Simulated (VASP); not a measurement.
# KBr (Pm-3m) in VASP: notebook

The runs below take KBr through elastic constants, with LDA.

Everything below comes from runs of VASP 6.6.1. Logs are shortened: lines on timing, memory, paths and dates and some standing lists are left out, and cuts for length are marked.

### 1 The cell of the first run

The structure is cubic, space group Pm-3m (No. 221). The conventional cell has a = 3.571 Å, b = 3.571 Å, c = 3.571 Å, α = 90.00°, β = 90.00°, γ = 90.00°. K (site symmetry m-3m) has 8 Br at 3.09 Å and 6 K at 3.57 Å within 4.1 Å. Within 4.1 Å of Br (site symmetry m-3m) lie 8 K at 3.09 Å and 6 Br at 3.57 Å.

### 2 Elastic constants, LDA

INCAR reads:

```
ALGO = Normal
EDIFF = 1E-8
ENCUT = 600
GGA = CA
IBRION = 6
ISIF = 3
ISMEAR = 0
LASPH = T
LCHARG = F
LREAL = F
LWAVE = F
NBANDS = 15
NELM = 100
NFREE = 2
NSW = 1
POTIM = 0.015
PREC = Accurate
SIGMA = 0.01
```

KPOINTS reads:

```
k-points
0
Gamma
  6 6 6
```

POSCAR reads:

```
KBr
1.0
    3.5714000000      0.0000000000      0.0000000000
    0.0000000000      3.5714000000      0.0000000000
    0.0000000000      0.0000000000      3.5714000000
K Br
1 1
Direct
    0.0000000000      0.0000000000      0.0000000000
    0.5000000000      0.5000000000      0.5000000000
```

Potentials or basis: VASP PAW LDA potentials, release 64 (K_sv, Br).

Launch:

```bash
cat potpaw_LDA.64/K_sv/POTCAR potpaw_LDA.64/Br/POTCAR > POTCAR
mpirun -np 1 vasp_std > vasp.out
```

OUTCAR:

```text
EDIFF = 1E-8
   ENCUT = 600
   GGA = CA
   IBRION = 6
   ISIF = 3
   ISMEAR = 0
   LASPH = T
   LREAL = F
   NELM = 100
   NFREE = 2
   NSW = 1
   POTIM = 0.015
   PREC = Accurate

 ion  position               nearest neighbor table
   1  0.000  0.000  0.000-   2 3.09   2 3.09   2 3.09   2 3.09   2 3.09   2 3.09   2 3.09   2 3.09

   2  0.500  0.500  0.500-   1 3.09   1 3.09   1 3.09   1 3.09   1 3.09   1 3.09   1 3.09   1 3.09

  LATTYP: Found a simple cubic cell.
 ALAT       =     3.5714000000

  Lattice vectors:

 A1 = (   3.5714000000,   0.0000000000,   0.0000000000)
 A2 = (   0.0000000000,   3.5714000000,   0.0000000000)
 A3 = (   0.0000000000,   0.0000000000,   3.5714000000)

Analysis of symmetry for initial positions (statically):
=====================================================================
 Subroutine PRICEL returns:
 Original cell was already a primitive cell.

 Routine SETGRP: Setting up the symmetry group for a
 simple cubic supercell.

 Subroutine GETGRP returns: Found 48 space group operations
 (whereof 48 operations were pure point group operations)
 out of a pool of 48 trial point group operations.

The static configuration has the point symmetry O_h .

Analysis of symmetry for dynamics (positions and initial velocities):
=====================================================================
 Subroutine PRICEL returns:
 Original cell was already a primitive cell.

 Routine SETGRP: Setting up the symmetry group for a
 simple cubic supercell.

 Subroutine GETGRP returns: Found 48 space group operations
 (whereof 48 operations were pure point group operations)
 out of a pool of 48 trial point group operations.

The dynamic configuration has the point symmetry O_h .

 Subroutine INISYM returns: Found 48 space group operations
 (whereof 48 operations are pure point group operations),
 and found     1 'primitive' translations

----------------------------------------------------------------------------------------

                                     Primitive cell

  volume of cell :      45.5528

  direct lattice vectors                    reciprocal lattice vectors
     3.571400000  0.000000000  0.000000000     0.280002240  0.000000000  0.000000000
     0.000000000  3.571400000  0.000000000     0.000000000  0.280002240  0.000000000
     0.000000000  0.000000000  3.571400000     0.000000000  0.000000000  0.280002240

  length of vectors
     3.571400000  3.571400000  3.571400000     0.280002240  0.280002240  0.280002240

  position of ions in fractional coordinates (direct lattice)
     0.000000000  0.000000000  0.000000000
     0.500000000  0.500000000  0.500000000

  ion indices of the primitive-cell ions
   primitive index   ion index
                 1           1
                 2           2

----------------------------------------------------------------------------------------

 KPOINTS: k-points

Automatic generation of k-mesh.
 Grid dimensions read from file:
 generate k-points for:    6    6    6

 Generating k-lattice:

  Cartesian coordinates                     Fractional coordinates (reciprocal lattice)
[... 72 lines left out ...]
   IALGO  =     38    algorithm
   IMIX   =      4    mixing-type and parameters
     AMIX     =   0.40;   BMIX     =  1.00
     AMIX_MAG =   1.60;   BMIX_MAG =  1.00
  volume/ion in A,a.u.               =      22.78       153.70
  Fermi-wavevector in a.u.,A,eV,Ry     =   1.155074  2.182773 18.152826  1.334195
  Thomas-Fermi vector in A             =   2.291705
   LORBIT       =      0    0 simple, 1 ext, 2 COOP (PROOUT), +10 PAW based schemes
   GGA     = CA    functional components
   LHFCALC =     F    Hartree Fock is set to
   AEXX    =    0.0000 exact exchange contribution
   IVDW    =     0    specifies the selected vdW correction
   LEPSILON=     F    determine dielectric tensor
   LRPA    =     F    only Hartree local field effects (RPA)
 finite differences with symmetry
 non-spin polarized calculation
 Gauss-broadening in eV      SIGMA  =   0.01
  energy-cutoff  :      600.00
  volume of cell :       45.55
 maximum number of plane-waves:      1568
 NGX is ok and might be reduce to    30
   NGX = 15   NGY = 15   NGZ = 15

--------------------------------------- Ionic step        1  -------------------------------------------

 number of electron      15.9999998 magnetization

 Free energy of the ion-electron system (eV)
  ---------------------------------------------------
  ext. energy  EPLUGINS =         0.00000000
  ---------------------------------------------------
  free energy    TOTEN  =        -6.53733161 eV

  energy without entropy =       -6.53733161  energy(sigma->0) =       -6.53733161

------------------------ aborting loop because EDIFF is reached ----------------------------------------

  FORCE on cell =-STRESS in cart. coord.  units (eV):
  Direction    XX          YY          ZZ          XY          YZ          ZX
  --------------------------------------------------------------------------------------
  -------------------------------------------------------------------------------------
  Total        2.4794333      2.4794333      2.4794333     -0.0000000      0.0000000      0.0000000
  in kB       87.2062351     87.2062351     87.2062351     -0.0000000      0.0000000      0.0000000
  external PRESSURE =      87.2062351 kB  Pullay stress =       0.0000000 kB
[... 962 lines left out ...]
      4      -9.9711      2.00000
      5      -9.7905      2.00000
      6      -1.5633      2.00000
      7       0.5833      2.00000
      8       1.1317      2.00000
      9       8.0739      0.00000
     10       9.1022      0.00000
     11      10.5810      0.00000
     12      10.9871      0.00000
     13      11.3456      0.00000
     14      11.4731      0.00000
     15      12.8841      0.00000

 [... further k-points ...]

[... ionic steps 4 to 14 ...]

--------------------------------------- Ionic step       15  -------------------------------------------

 number of electron      15.9999998 magnetization

------------------------ aborting loop because EDIFF is reached ----------------------------------------
[... 67 lines left out ...]
--------------------------------------- Ionic step       17  -------------------------------------------

 number of electron      15.9999999 magnetization

 Free energy of the ion-electron system (eV)
  ---------------------------------------------------
  ext. energy  EPLUGINS =         0.00000000
  ---------------------------------------------------
  free energy    TOTEN  =        -6.53699231 eV

  energy without entropy =       -6.53699231  energy(sigma->0) =       -6.53699231

 E-fermi :   1.5535     XC(G=0):  -9.9540

 val. band max:        1.4981339541   @ k =   0.0000   0.5000   0.5000
 cond. band min:       6.2068170861   @ k =   0.5000   0.5000   0.0000
 fundamental gap:      4.7086831321
 Fermi energy:         1.5535034420
[... 461 lines left out ...]
  FREE ENERGIE OF THE ION-ELECTRON SYSTEM (eV)
  ---------------------------------------------------
  free  energy   TOTEN  =        -6.5369923105 eV

  energy  without entropy=       -6.5369923105  energy(sigma->0) =       -6.53699231

 INTERNAL STRAIN TENSORS FROM STRAINED CELLS
 ============================================

 INTERNAL STRAIN TENSOR FOR ION    1 for displacements in x,y,z  (eV/Angst):
          X           Y           Z          XY          YZ          ZX
  --------------------------------------------------------------------------------
  x     0.00000     0.00000     0.00000     0.00000     0.00000    -0.00000
  y     0.00000     0.00000     0.00000     0.00000     0.00000     0.00000
  z     0.00000     0.00000     0.00000     0.00000     0.00000     0.00000

 INTERNAL STRAIN TENSORS FROM DISPLACED ATOMS
 ============================================

 INTERNAL STRAIN TENSOR FOR ION    1 for displacements in x,y,z  (eV/Angst):
          X           Y           Z          XY          YZ          ZX
  --------------------------------------------------------------------------------
  x     0.00000     0.00000     0.00000     0.00000     0.00000     0.00000
  y     0.00000     0.00000     0.00000     0.00000     0.00000     0.00000
  z     0.00000     0.00000     0.00000     0.00000     0.00000     0.00000

 INTERNAL STRAIN TENSOR FOR ION    2 for displacements in x,y,z  (eV/Angst):
          X           Y           Z          XY          YZ          ZX
  --------------------------------------------------------------------------------
  x     0.00000     0.00000     0.00000     0.00000     0.00000     0.00000
  y     0.00000     0.00000     0.00000     0.00000     0.00000     0.00000
  z     0.00000     0.00000     0.00000     0.00000     0.00000     0.00000

 Eigenvectors and eigenvalues of the dynamical matrix
 ----------------------------------------------------

   1 f  =    5.306617 THz    33.342456 2PiTHz  177.009681 cm-1    21.946393 meV
             X         Y         Z           dx          dy          dz
      0.000000  0.000000  0.000000    -0.808526    0.134176   -0.000000
      1.785700  1.785700  1.785700     0.565229   -0.093801   -0.000000
[... 21 lines left out ...]
   6 f/i=    0.001507 THz     0.009466 2PiTHz    0.050252 cm-1     0.006231 meV
             X         Y         Z           dx          dy          dz
      0.000000  0.000000  0.000000    -0.005304    0.225189   -0.526825
      1.785700  1.785700  1.785700    -0.007587    0.322119   -0.753591

--------------------------------------------------------------------------------------------------------

 ELASTIC MODULI CONTR FROM IONIC RELAXATION (kBar)
 Direction    XX          YY          ZZ          XY          YZ          ZX
 --------------------------------------------------------------------------------
 XX           0.0000      0.0000      0.0000      0.0000      0.0000      0.0000
 YY           0.0000      0.0000      0.0000      0.0000      0.0000      0.0000
 ZZ           0.0000      0.0000      0.0000      0.0000      0.0000      0.0000
 XY           0.0000      0.0000      0.0000      0.0000      0.0000      0.0000
 YZ           0.0000      0.0000      0.0000      0.0000      0.0000      0.0000
 ZX           0.0000      0.0000      0.0000      0.0000      0.0000      0.0000
 --------------------------------------------------------------------------------

 TOTAL ELASTIC MODULI (kBar)
 Direction    XX          YY          ZZ          XY          YZ          ZX
 --------------------------------------------------------------------------------
 XX         933.3207    336.6199    336.6199      0.0000      0.0000      0.0000
 YY         336.6199    933.3207    336.6199      0.0000      0.0000     -0.0000
 ZZ         336.6199    336.6199    933.3207      0.0000      0.0000      0.0000
 XY           0.0000      0.0000      0.0000    307.3775      0.0000      0.0000
 YZ           0.0000      0.0000      0.0000      0.0000    307.3775      0.0000
 ZX           0.0000     -0.0000      0.0000      0.0000      0.0000    307.3775
 --------------------------------------------------------------------------------
```

Run time: 6.5 min. Hardware: 1 thread of AMD EPYC 7R13 (Zen 3), shared host; peak memory 0.21 GiB.

Results:

| Quantity | Value |
| --- | --- |
| Elastic constants C11, C12, C44 | 102, 42, 31 GPa |
| Voigt bulk modulus | 62 GPa |
| Highest phonon frequency at Γ, LO-TO splitting left out | 177 cm⁻¹ |

Phonon frequencies in cm⁻¹ (negative: imaginary):
| q point | frequencies |
| --- | --- |
| (0.000, 0.000, 0.000) | 0 0 0 177 177 177 |

Elastic tensor in Voigt notation (GPa, in the Cartesian axes of the cell as first typed):
```
102  42  42   0   0   0
 42 102  42   0   0   0
 42  42 102   0   0   0
  0   0   0  31   0   0
  0   0   0   0  31   0
  0   0   0   0   0  31
```

Clamped-ion elastic tensor (GPa):
```
102  42  42   0   0   0
 42 102  42   0   0   0
 42  42 102   0   0   0
  0   0   0  31   0   0
  0   0   0   0  31   0
  0   0   0   0   0  31
```

Pressure term: the cell is under a pressure of 8.7 GPa, the mean of the first three numbers on the first "in kB" line of OUTCAR. VASP's IBRION = 6 tables leave the pressure out of the nine constants of the upper-left block (C11, C12, …, C33). This is a convention, and it matters only for a stressed cell: the moduli and the test of stability need the slopes of stress against strain, which include it. So 8.7 GPa was added to those nine, and the others, such as C44, are unchanged. That makes C11 102 GPa in place of 93, and the Voigt bulk modulus 62 GPa in place of 54. The table in the OUTCAR excerpt is as VASP printed it.

Caveat: the cell is under stress, which shifts elastic constants.

(Part 1 of 2 ends here.)
